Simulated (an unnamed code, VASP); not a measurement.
# One calculation of BeZn3Te4, two programs

```
Be Zn Te
1.0
     6.05081    0.00000    0.00000
     0.00000    6.05081    0.00000
    -3.02540   -3.02540    6.03826
Be Zn Te
1 3 4
Direct
  0.00000 0.00000 0.00000
  0.75000 0.25000 0.50000
  0.25000 0.75000 0.50000
  0.50000 0.50000 0.00000
  0.64564 0.64564 0.76177
  0.11613 0.11613 0.76177
  0.35436 0.88387 0.23823
  0.88387 0.35436 0.23823
```

Alike in both runs: task single point; functional PBE; k mesh 4 × 4 × 4; occupations gaussian, width 0.1 eV; no spin polarisation.

```csv
,VASP,unnamed code
version,VASP 6.6.1,unnamed code
potentials or method,"VASP PAW PBE potentials, release 64 (Be, Zn, Te)","scalar-relativistic, plane waves, PAW"
plane-wave cutoff (eV),520,420
valence electrons in the cell,62,102
```

|  | VASP | unnamed code | unnamed code less VASP |
| --- | --- | --- | --- |
| gap on the k mesh at the Fermi level (eV) | 1.61 | 1.61 | +0.001 |
| least direct gap on the mesh (eV) | 1.61 | 1.61 | +0.001 |
| pressure (GPa) | 0.1 | 0.0 | -0.08 |

VASP's potentials hold 62 valence electrons a cell and the unnamed code's 102, so a difference there can come from the potentials and not from the codes.

Neither program's run includes spin-orbit coupling.

Run times:

|  | VASP | unnamed code |
| --- | --- | --- |
| wall time | not given | 7.6 s |
| run on | 1 core | 1 thread |
| processor | AMD EPYC 7R13 (Zen 3) | Intel Xeon 6975P-C (Granite Rapids) |
| launch command | `mpirun -np 1 vasp_std > vasp.out` | `dft run input.yaml --threads 1 --pin off --max-ram 2560MiB --backend cpu --events-out ev --progress --plain --runs-dir out` |

Each run was timed once on a host shared with other jobs, which can slow it. A run may also have computed things that aren't shown. The unnamed code was a development build. These times show the scale of the cost.
